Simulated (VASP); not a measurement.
# Nb (P6_3/mmc) in VASP: relaxation of cell and atoms with PBE

Aim: the relaxation of cell and atoms of Nb with PBE.

All numbers are computed with VASP 6.6.1; they aren't measurements. Logs are shortened: lines on timing, memory, paths and dates and some standing lists are left out, and cuts for length are marked.

## (1) The cell of the first run

It takes space group P6_3/mmc (No. 194, hexagonal). Conventional cell: a = 2.868 Å, b = 2.868 Å, c = 5.239 Å, α = 90.00°, β = 90.00°, γ = 120.00°. Nb (site symmetry -6m2) has 12 Nb at 2.87 to 3.10 Å within 3.8 Å.

This isn't the form of Nb at room conditions, which is bcc.

## (2) Relaxation of cell and atoms, PBE

Input file INCAR:

```
ALGO = Normal ; EDIFF = 1E-7
EDIFFG = -0.005 ; ENCUT = 600
GGA = PE ; IBRION = 2
ISIF = 3 ; ISMEAR = -1
LASPH = T ; LCHARG = F
LREAL = F ; LWAVE = F
NELM = 60 ; NSW = 45
PREC = Accurate ; SIGMA = 0.05
```

Input file KPOINTS:

```
k-points
0
Gamma
  16 16 9
```

Input file POSCAR:

```
Nb
1.0
    2.8683794137      0.0000000000      0.0000000000
   -1.4341897069      2.4840894400      0.0000000000
    0.0000000000      0.0000000000      5.2394386718
Nb
2
Direct
    0.3333333333      0.6666666667      0.2500000000
    0.6666666667      0.3333333333      0.7500000000
```

Potentials or basis: VASP PAW PBE potentials, release 64 (Nb_sv).

Launch:

```
$ cat potpaw_PBE.64/Nb_sv/POTCAR > POTCAR
$ mpirun -np 1 vasp_std > vasp.out
```

OUTCAR:

```text
EDIFF = 1E-7
   EDIFFG = -0.005
   ENCUT = 600
   GGA = PE
   IBRION = 2
   ISIF = 3
   ISMEAR = -1
   LASPH = T
   LREAL = F
   NELM = 60
   NSW = 45
   PREC = Accurate

 ion  position               nearest neighbor table
   1  0.333  0.667  0.250-
   2  0.667  0.333  0.750-

  LATTYP: Found a hexagonal cell.
 ALAT       =     2.8683794137
 C/A-ratio  =     1.8266198142

  Lattice vectors:

 A1 = (   2.8683794137,   0.0000000000,   0.0000000000)
 A2 = (  -1.4341897069,   2.4840894400,   0.0000000000)
 A3 = (   0.0000000000,   0.0000000000,   5.2394386718)

Analysis of symmetry for initial positions (statically):
=====================================================================
 Subroutine PRICEL returns:
 Original cell was already a primitive cell.

 Routine SETGRP: Setting up the symmetry group for a
 hexagonal supercell.

 Subroutine GETGRP returns: Found 24 space group operations
 (whereof 12 operations were pure point group operations)
 out of a pool of 24 trial point group operations.

The static configuration has the point symmetry D_3d.
 The point group associated with its full space group is D_6h.

Analysis of symmetry for dynamics (positions and initial velocities):
=====================================================================
 Subroutine PRICEL returns:
 Original cell was already a primitive cell.

 Routine SETGRP: Setting up the symmetry group for a
 hexagonal supercell.

 Subroutine GETGRP returns: Found 24 space group operations
 (whereof 12 operations were pure point group operations)
 out of a pool of 24 trial point group operations.

The dynamic configuration has the point symmetry D_3d.
 The point group associated with its full space group is D_6h.

 Subroutine INISYM returns: Found 24 space group operations
 (whereof 12 operations are pure point group operations),
 and found     1 'primitive' translations

----------------------------------------------------------------------------------------

                                     Primitive cell

  volume of cell :      37.3326

  direct lattice vectors                    reciprocal lattice vectors
     2.868379414  0.000000000  0.000000000     0.348628914  0.201280997  0.000000000
    -1.434189707  2.484089440  0.000000000     0.000000000  0.402561995  0.000000000
     0.000000000  0.000000000  5.239438672     0.000000000  0.000000000  0.190860140

  length of vectors
     2.868379414  2.868379414  5.239438672     0.402561995  0.402561995  0.190860140

  position of ions in fractional coordinates (direct lattice)
     0.333333333  0.666666667  0.250000000
     0.666666667  0.333333333  0.750000000

  ion indices of the primitive-cell ions
   primitive index   ion index
                 1           1
                 2           2

----------------------------------------------------------------------------------------

 KPOINTS: k-points

Automatic generation of k-mesh.
 Grid dimensions read from file:
 generate k-points for:   16   16    9

 Generating k-lattice:

  Cartesian coordinates                     Fractional coordinates (reciprocal lattice)
     0.021789307  0.012580062  0.000000000     0.062500000 -0.000000000  0.000000000
     0.000000000  0.025160125  0.000000000     0.000000000  0.062500000  0.000000000
     0.000000000  0.000000000  0.021206682     0.000000000  0.000000000  0.111111111

  Length of vectors
     0.025160125  0.025160125  0.021206682

  Shift w.r.t. Gamma in fractional coordinates (k-lattice)
     0.000000000  0.000000000  0.000000000

 Subroutine IBZKPT returns following result:
 ===========================================

 Found    150 irreducible k-points:

 Following reciprocal coordinates:
            Coordinates               Weight
  0.000000  0.000000  0.000000      1.000000
  0.062500  0.000000  0.000000      6.000000
  0.125000  0.000000  0.000000      6.000000
  0.187500  0.000000  0.000000      6.000000
  0.250000  0.000000  0.000000      6.000000
  0.312500  0.000000  0.000000      6.000000
[... 16 lines left out ...]
  0.187500  0.187500  0.000000      6.000000
  0.250000  0.187500  0.000000     12.000000
 [... further k-points ...]
   k-points           NKPTS =    150   k-points in BZ     NKDIM =    150   number of bands    NBANDS=     17
   number of dos      NEDOS =    301   number of ions     NIONS =      2
   total plane-waves  NPLWV =  24192
   dimension x,y,z NGX =    24 NGY =   24 NGZ =   42
   dimension x,y,z NGXF=    48 NGYF=   48 NGZF=   84
   ions per type =               2
   NGX,Y,Z   is equivalent  to a cutoff of  13.91, 13.91, 13.33 a.u.
   NGXF,Y,Z  is equivalent  to a cutoff of  27.82, 27.82, 26.65 a.u.
 SYSTEM =  unknown system
   PREC   = accura    normal or accurate (medium, high low for compatibility)
   ISTART =      0    job   : 0-new  1-cont  2-samecut
   ICHARG =      2    charge: 1-file 2-atom 10-const
   ISPIN  =      1    spin polarized calculation?
   LNONCOLLINEAR =      F non collinear calculations
   LSORBIT =      F    spin-orbit coupling
   LASPH  =      T    aspherical Exc in radial PAW
   ENCUT  =  600.0 eV  44.10 Ry    6.64 a.u.   5.73  5.73 10.46*2*pi/ulx,y,z
   NELM   =     60;   NELMIN=  2; NELMDL= -5     # of ELM steps
   EDIFF  = 0.1E-06   stopping-criterion for ELM
   LREAL  =      F    real-space projection
   EDIFFG = -.5E-02   stopping-criterion for IOM
   NSW    =     45    number of steps for IOM
   IBRION =      2    ionic relax: 0-MD 1-quasi-New 2-CG
   NFREE  =      1    steps in history (QN), initial steepest desc. (CG)
   ISIF   =      3    stress and relaxation
   ISYM   =      2    0-nonsym 1-usesym 2-fastsym
   POTIM  = 0.5000    time-step for ionic-motion
   TEBEG  =    0.0;   TEEND  =   0.0 temperature during run
   PSTRESS=    0.0 pullay stress
   NELECT =      26.0000    total number of electrons
   NUPDOWN=      -1.0000    fix difference up-down
   EMIN   =  10.00;   EMAX   =-10.00  energy-range for DOS
   EFERMI =   0.00;   METHOD = LEGACY
   ISMEAR =    -1;   SIGMA  =   0.05  broadening in eV -4-tet -1-fermi 0-gaus
   EFERMI_NEDOS =   21; number of points for ismear=-14 and -15
   IALGO  =     38    algorithm
   IMIX   =      4    mixing-type and parameters
     AMIX     =   0.40;   BMIX     =  1.00
     AMIX_MAG =   1.60;   BMIX_MAG =  1.00
  volume/ion in A,a.u.               =      18.67       125.97
  Fermi-wavevector in a.u.,A,eV,Ry     =   1.451119  2.742218 28.650426  2.105747
  Thomas-Fermi vector in A             =   2.568653
   LORBIT       =      0    0 simple, 1 ext, 2 COOP (PROOUT), +10 PAW based schemes
   GGA     = PE    functional components
   LHFCALC =     F    Hartree Fock is set to
   AEXX    =    0.0000 exact exchange contribution
   IVDW    =     0    specifies the selected vdW correction
   LEPSILON=     F    determine dielectric tensor
   LRPA    =     F    only Hartree local field effects (RPA)
 conjugate gradient relaxation of ions
 non-spin polarized calculation
  energy-cutoff  :      600.00
  volume of cell :       37.33
 maximum number of plane-waves:      1266
 NGX is ok and might be reduce to    24

--------------------------------------- Ionic step        1  -------------------------------------------

 number of electron      25.9999999 magnetization

 Free energy of the ion-electron system (eV)
  ---------------------------------------------------
  ext. energy  EPLUGINS =         0.00000000
  ---------------------------------------------------
  free energy    TOTEN  =       -19.85646281 eV

  energy without entropy =      -19.83292422  energy(sigma->0) =      -19.84469351

------------------------ aborting loop because EDIFF is reached ----------------------------------------

  FORCE on cell =-STRESS in cart. coord.  units (eV):
  Direction    XX          YY          ZZ          XY          YZ          ZX
  --------------------------------------------------------------------------------------
  -------------------------------------------------------------------------------------
  Total       -0.0674001     -0.0674001     -0.0708599      0.0000000      0.0000000      0.0000000
  in kB       -2.8925630     -2.8925630     -3.0410442      0.0000000      0.0000000      0.0000000
  external PRESSURE =      -2.9420568 kB  Pullay stress =       0.0000000 kB
[... 57 lines left out ...]
  energy  without entropy=      -19.8329725587  energy(sigma->0) =      -19.84465613

--------------------------------------- Ionic step        3  -------------------------------------------

 number of electron      25.9999999 magnetization

 Free energy of the ion-electron system (eV)
  ---------------------------------------------------
  ext. energy  EPLUGINS =         0.00000000
  ---------------------------------------------------
  free energy    TOTEN  =       -19.85652568 eV

  energy without entropy =      -19.83305052  energy(sigma->0) =      -19.84478810

 E-fermi :  11.0713     XC(G=0): -12.3098

 val. band max:       11.0648468327   @ k =   0.2500   0.2500   0.1111
 cond. band min:      11.0745560537   @ k =   0.3125   0.1250   0.1111
 fundamental gap:      0.0097092210
 Fermi energy:        11.0712716928

 k-point     1 :       0.0000    0.0000    0.0000
  band No.  band energies     occupation
      1     -43.6811      2.00000
      2     -43.5568      2.00000
      3     -20.1622      2.00000
      4     -19.2366      2.00000
      5     -19.0095      2.00000
      6     -19.0095      2.00000
[... 9 lines left out ...]
     16      11.8323      0.00000
     17      13.6367      0.00000
[... 443 lines left out ...]
      1     -43.4683      2.00000
      2     -43.4108      2.00000
      3     -19.9999      2.00000
      4     -19.9455      2.00000
      5     -19.7347      2.00000
      6     -19.4398      2.00000
[... 9 lines left out ...]
     16      12.7776      0.00000
     17      14.7997      0.00000

 [... further k-points ...]

------------------------ aborting loop because EDIFF is reached ----------------------------------------

  FORCE on cell =-STRESS in cart. coord.  units (eV):
  Direction    XX          YY          ZZ          XY          YZ          ZX
  --------------------------------------------------------------------------------------
  -------------------------------------------------------------------------------------
  Total        0.0035660      0.0035660     -0.0056186     -0.0000000      0.0000000      0.0000000
  in kB        0.1533185      0.1533185     -0.2415723     -0.0000000      0.0000000      0.0000000
  external PRESSURE =       0.0216883 kB  Pullay stress =       0.0000000 kB
[... 17 lines left out ...]
  FREE ENERGIE OF THE ION-ELECTRON SYSTEM (eV)
  ---------------------------------------------------
  free  energy   TOTEN  =       -19.8565256767 eV

  energy  without entropy=      -19.8330505181  energy(sigma->0) =      -19.84478810

 reached required accuracy - stopping structural energy minimisation
```

Run time: 2.7 min. Hardware: 1 thread of AMD EPYC 9R45 (Zen 5), shared host; peak memory 0.21 GiB.

Results:

```yaml
Free_energy: -19.8565 eV
Relaxed_volume: 18.63 Å³/atom
Relaxed_cell: a = 2.867 Å, b = 2.867 Å, c = 5.236 Å, α = 90.00°, β = 90.00°, γ = 120.00°
Space_group_after_relaxing_to_0.1_Å: P6_3/mmc (No. 194)
Energy_gained_by_relaxing: 0.0 meV/atom
Ionic_steps: 3
Pressure_after_relaxing: 0.0 GPa
Band_gap_on_the_k_mesh: zero (bands 13 and 14 overlap by 2.39 eV)
```

Final structure:
```
Nb
1.0
     2.86666    0.00000    0.00000
    -1.43333    2.48260    0.00000
     0.00000    0.00000    5.23614
Nb
2
Direct
  0.33333 0.66667 0.25000
  0.66667 0.33333 0.75000
```
